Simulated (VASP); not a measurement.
A run of VASP 6.6.1 is set up as follows.

File INCAR:

```
  PREC = Accurate
  ENCUT = 520
  EDIFF = 1E-8
  ISMEAR = -1
  SIGMA = 0.02
  LREAL = Auto
  LASPH = T
  NELM = 100
  ALGO = Normal
  ISIF = 2
  LWAVE = F
  LCHARG = F
  GGA = PE
  LEFG = T
  NBANDS = 81
```

KPOINTS

```
Automatic mesh
0
Gamma
  4 6 2
```

Contents of POSCAR:

```
Li17Cl5O6
1.0
    5.5791600968      0.0000000000      0.0000000000
    0.0000000000      3.8363730000      0.0000000000
   -0.9238024128      0.0000000000     16.7177961978
Li Cl O
17 5 6
Direct
    0.2666070000      0.5000000000      0.9098120000
    0.2405220000      0.5000000000      0.5668910000
    0.3334370000      0.5000000000      0.2406810000
    0.7171950000      0.5000000000      0.7528080000
    0.6788690000      0.5000000000      0.4353500000
    0.7714410000      0.5000000000      0.0829300000
    0.2072860000      0.5000000000      0.7416220000
    0.2734300000      0.5000000000      0.0778620000
    0.7565360000      0.5000000000      0.9164160000
    0.7295040000      0.5000000000      0.5942150000
    0.8010420000      0.5000000000      0.2493260000
    0.9908430000      0.0000000000      0.8286340000
    0.9736080000      0.0000000000      0.5035520000
    0.0417560000      0.0000000000      0.1590380000
    0.5152460000      0.0000000000      0.9965070000
    0.4601810000      0.0000000000      0.6640200000
    0.5262770000      0.0000000000      0.3431310000
    0.4915120000      0.0000000000      0.8363440000
    0.4414600000      0.0000000000      0.4933380000
    0.5384420000      0.0000000000      0.1612030000
    0.0144100000      0.0000000000      0.0094900000
    0.9600680000      0.0000000000      0.6775540000
    0.9905020000      0.5000000000      0.8361910000
    0.9370020000      0.5000000000      0.5102600000
    0.0442040000      0.5000000000      0.1738000000
    0.5152060000      0.5000000000      0.9983080000
    0.4628920000      0.5000000000      0.6658270000
    0.5705170000      0.5000000000      0.3248920000
```

Potentials or basis: VASP PAW PBE potentials, release 64 (Li_sv, Cl, O).

The run is started by

```bash
$ cat potpaw_PBE.64/Li_sv/POTCAR potpaw_PBE.64/Cl/POTCAR potpaw_PBE.64/O/POTCAR > POTCAR
$ mpirun -np 1 vasp_std > vasp.out
```

Problem. Predict the band gap on the k mesh.

Solution. 2.69 eV.

Problem. Estimate the largest force.

Solution. 0.069 eV/Å.

Forces in eV/Å, atoms in the order of the input:
```
Li  -0.013  0.000 -0.009
Li  -0.038  0.000 -0.048
Li   0.004  0.000  0.031
Li  -0.016  0.000 -0.007
Li   0.031  0.000  0.002
Li  -0.029  0.000 -0.013
Li   0.011  0.000 -0.018
Li   0.032  0.000 -0.015
Li   0.015  0.000 -0.003
Li   0.050  0.000 -0.047
Li  -0.008  0.000  0.038
Li   0.001  0.000  0.010
Li   0.011  0.000 -0.029
Li   0.003  0.000  0.026
Li   0.000  0.000  0.013
Li  -0.007  0.000  0.006
Li   0.003  0.000 -0.003
Cl   0.002  0.000 -0.007
Cl  -0.014  0.000 -0.016
Cl   0.002  0.000  0.001
Cl   0.002  0.000  0.003
Cl  -0.007  0.000 -0.005
O   -0.005  0.000  0.015
O   -0.036  0.000  0.057
O    0.000  0.000 -0.001
O    0.003  0.000  0.028
O    0.010  0.000  0.007
O   -0.007  0.000 -0.014
```

Caveat: without QUAD_EFG the Cq values of the log hold for a quadrupole moment of 1 mb, not for the nuclei. A k mesh can miss the band edges.

Run time: the VASP run behind this (28 atoms in its input) took 50 min of wall time on one MPI rank of virtual AMD Turin. The host was shared, so the time is rough.
